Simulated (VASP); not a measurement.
# Cu (Fm-3m) in VASP: single point with PBE+D3(BJ)

Aim: the single point of Cu with PBE+D3(BJ).

Program: VASP 6.6.1. These are calculated values, not measurements. Logs are shortened: lines on timing, memory, paths and dates and some standing lists are left out, and cuts for length are marked.

### Step 1. The cell of the first run

It takes space group Fm-3m (No. 225, cubic). Conventional cell: a = 3.562 Å, b = 3.562 Å, c = 3.562 Å, α = 90.00°, β = 90.00°, γ = 90.00°. Cu (site symmetry m-3m) has 12 Cu at 2.52 Å within 3.3 Å.

### Step 2. Single point, PBE+D3(BJ)

Contents of INCAR:

```
SYSTEM = Cu
PREC     = Accurate       ! precision mode
ENCUT    = 600            ! plane-wave cutoff, eV
EDIFF    = 1E-6           ! SCF threshold, eV
ISMEAR   = 0              ! smearing method
SIGMA    = 0.1            ! smearing width, eV
LREAL    = .False.        ! projectors in reciprocal space
LASPH    = .True.         ! aspherical terms in the spheres
NELM     = 120            ! most SCF steps
ALGO     = Normal         ! electronic algorithm
ISIF     = 2              ! what is computed and relaxed
LWAVE    = .False.        ! write WAVECAR
LCHARG   = .False.        ! write CHGCAR
GGA      = PE             ! functional
IVDW     = 12             ! dispersion correction
NBANDS   = 12             ! bands
GGA_COMPAT= .False.
```

Contents of KPOINTS:

```
Automatic mesh
0
Gamma
  20 20 20
  0 0 0
```

Contents of POSCAR:

```
Cu
1.0
    0.0000000000      1.7812107402      1.7812107402
    1.7812107402      0.0000000000      1.7812107402
    1.7812107402      1.7812107402      0.0000000000
Cu
1
Direct
    0.0000000000      0.0000000000      0.0000000000
```

Potentials or basis: VASP PAW PBE potentials, release 64 (Cu).

Started as:

```sh
> cat potpaw_PBE.64/Cu/POTCAR > POTCAR
> mpirun -np 1 vasp_std > vasp.out
```

OUTCAR:

```text
SYSTEM = Cu
   PREC = Accurate
   ENCUT = 600
   EDIFF = 1E-6
   ISMEAR = 0
   LREAL = .False.
   LASPH = .True.
   NELM = 120
   ISIF = 2
   GGA = PE
   IVDW = 12
 IVDW          = 12

 ion  position               nearest neighbor table
   1  0.000  0.000  0.000-

  LATTYP: Found a face centered cubic cell.
 ALAT       =     3.5624214804

  Lattice vectors:

 A1 = (   0.0000000000,   1.7812107402,   1.7812107402)
 A2 = (   1.7812107402,   0.0000000000,   1.7812107402)
 A3 = (   1.7812107402,   1.7812107402,   0.0000000000)

Analysis of symmetry for initial positions (statically):
=====================================================================
 Subroutine PRICEL returns:
 Original cell was already a primitive cell.

 Routine SETGRP: Setting up the symmetry group for a
 face centered cubic supercell.

 Subroutine GETGRP returns: Found 48 space group operations
 (whereof 48 operations were pure point group operations)
 out of a pool of 48 trial point group operations.

The static configuration has the point symmetry O_h .

Analysis of symmetry for dynamics (positions and initial velocities):
=====================================================================
 Subroutine PRICEL returns:
 Original cell was already a primitive cell.

 Routine SETGRP: Setting up the symmetry group for a
 face centered cubic supercell.

 Subroutine GETGRP returns: Found 48 space group operations
 (whereof 48 operations were pure point group operations)
 out of a pool of 48 trial point group operations.

The dynamic configuration has the point symmetry O_h .

 Subroutine INISYM returns: Found 48 space group operations
 (whereof 48 operations are pure point group operations),
 and found     1 'primitive' translations

----------------------------------------------------------------------------------------

                                     Primitive cell

  volume of cell :      11.3025

  direct lattice vectors                    reciprocal lattice vectors
     0.000000000  1.781210740  1.781210740    -0.280707941  0.280707941  0.280707941
     1.781210740  0.000000000  1.781210740     0.280707941 -0.280707941  0.280707941
     1.781210740  1.781210740  0.000000000     0.280707941  0.280707941 -0.280707941

  length of vectors
     2.519012386  2.519012386  2.519012386     0.486200417  0.486200417  0.486200417

  position of ions in fractional coordinates (direct lattice)
     0.000000000  0.000000000  0.000000000

  ion indices of the primitive-cell ions
[... 82 lines left out ...]
   POTIM  = 0.5000    time-step for ionic-motion
   TEBEG  =    0.0;   TEEND  =   0.0 temperature during run
   PSTRESS=    0.0 pullay stress
   NELECT =      11.0000    total number of electrons
   NUPDOWN=      -1.0000    fix difference up-down
   EMIN   =  10.00;   EMAX   =-10.00  energy-range for DOS
   EFERMI =   0.00;   METHOD = LEGACY
   ISMEAR =     0;   SIGMA  =   0.10  broadening in eV -4-tet -1-fermi 0-gaus
   EFERMI_NEDOS =   21; number of points for ismear=-14 and -15
   IALGO  =     38    algorithm
   IMIX   =      4    mixing-type and parameters
     AMIX     =   0.40;   BMIX     =  1.00
     AMIX_MAG =   1.60;   BMIX_MAG =  1.00
  volume/ion in A,a.u.               =      11.30        76.27
  Fermi-wavevector in a.u.,A,eV,Ry     =   1.622359  3.065815 35.811218  2.632050
  Thomas-Fermi vector in A             =   2.715985
   LORBIT       =      0    0 simple, 1 ext, 2 COOP (PROOUT), +10 PAW based schemes
   GGA     = PE    functional components
   LHFCALC =     F    Hartree Fock is set to
   AEXX    =    0.0000 exact exchange contribution
   IVDW    =    12    specifies the selected vdW correction
   LEPSILON=     F    determine dielectric tensor
   LRPA    =     F    only Hartree local field effects (RPA)
 non-spin polarized calculation
 Gauss-broadening in eV      SIGMA  =   0.10
  energy-cutoff  :      600.00
  volume of cell :       11.30
 maximum number of plane-waves:       388
   NGX =  9   NGY =  9   NGZ =  9

 number of electron      11.0000013 magnetization

 Free energy of the ion-electron system (eV)
  ---------------------------------------------------
  ext. energy  EPLUGINS =         0.00000000
  ---------------------------------------------------
  free energy    TOTEN  =        -3.70934298 eV

  energy without entropy =       -3.70807815  energy(sigma->0) =       -3.70871057

 E-fermi :   8.1209     XC(G=0): -12.9830

 val. band max:        8.0695441419   @ k =   0.4500   0.3000   0.0000
 cond. band min:       8.1222648896   @ k =   0.5000   0.2500   0.1000
 fundamental gap:      0.0527207476
 Fermi energy:         8.1208739308

 k-point     1 :       0.0000    0.0000    0.0000
  band No.  band energies     occupation
      1      -1.5481      2.00000
      2       4.9789      2.00000
      3       4.9789      2.00000
      4       4.9789      2.00000
      5       5.8592      2.00000
      6       5.8592      2.00000
      7      31.0879      0.00000
      8      34.0779      0.00000
      9      34.0779      0.00000
     10      34.0779      0.00000
     11      36.6139      0.00000
     12      36.6139      0.00000
[... 331 lines left out ...]
 k-point    24 :      -0.3500    0.0500    0.0000
  band No.  band energies     occupation
      1       2.3541      2.00000
      2       5.0053      2.00000
      3       5.0482      2.00000
      4       5.1717      2.00000
      5       6.1956      2.00000
      6       6.4932      2.00000
      7      15.6906      0.00000
      8      28.4403      0.00000
      9      30.8186      0.00000
     10      32.0466      0.00000
     11      34.2472      0.00000
     12      36.0608      0.00000

 [... further k-points ...]

------------------------ aborting loop because EDIFF is reached ----------------------------------------

 Edisp (eV)   -0.61025

 E8    (eV) :    -0.2618

  FORCE on cell =-STRESS in cart. coord.  units (eV):
  Direction    XX          YY          ZZ          XY          YZ          ZX
  --------------------------------------------------------------------------------------
  -------------------------------------------------------------------------------------
  Total       0.05281     0.05281     0.05281    -0.00000    -0.00000    -0.00000
  in kB       7.48545     7.48545     7.48545    -0.00000    -0.00000    -0.00000
  external pressure =        7.49 kB  Pullay stress =        0.00 kB

 VOLUME and BASIS-vectors are now :
 -----------------------------------------------------------------------------
  energy-cutoff  :      600.00
  volume of cell :       11.30
      direct lattice vectors                 reciprocal lattice vectors
     0.000000000  1.781210740  1.781210740    -0.280707941  0.280707941  0.280707941
     1.781210740  0.000000000  1.781210740     0.280707941 -0.280707941  0.280707941
     1.781210740  1.781210740  0.000000000     0.280707941  0.280707941 -0.280707941

 POSITION                                       TOTAL-FORCE (eV/Angst)
 -----------------------------------------------------------------------------------
      0.00000      0.00000      0.00000         0.000000     -0.000000      0.000000
 -----------------------------------------------------------------------------------
    total drift:                                0.000000      0.000000      0.000000

  FREE ENERGIE OF THE ION-ELECTRON SYSTEM (eV)
  ---------------------------------------------------
  free  energy   TOTEN  =        -4.3195915071 eV

  energy  without entropy=       -4.3183266840  energy(sigma->0) =       -4.31895910
```

It took 37 s on 1 thread of Intel Xeon 8481C, shared host; peak memory 0.16 GiB.

What came out:

```
Free energy                : -4.3196 eV
Pressure                   : 0.7 GPa
Band gap on the k mesh     : zero (an odd number of electrons rules out a gap without spin polarisation)
Dispersion energy per atom : -0.610 eV
```

The gap in the log of VASP goes by the Fermi energy; the results here count the filled bands.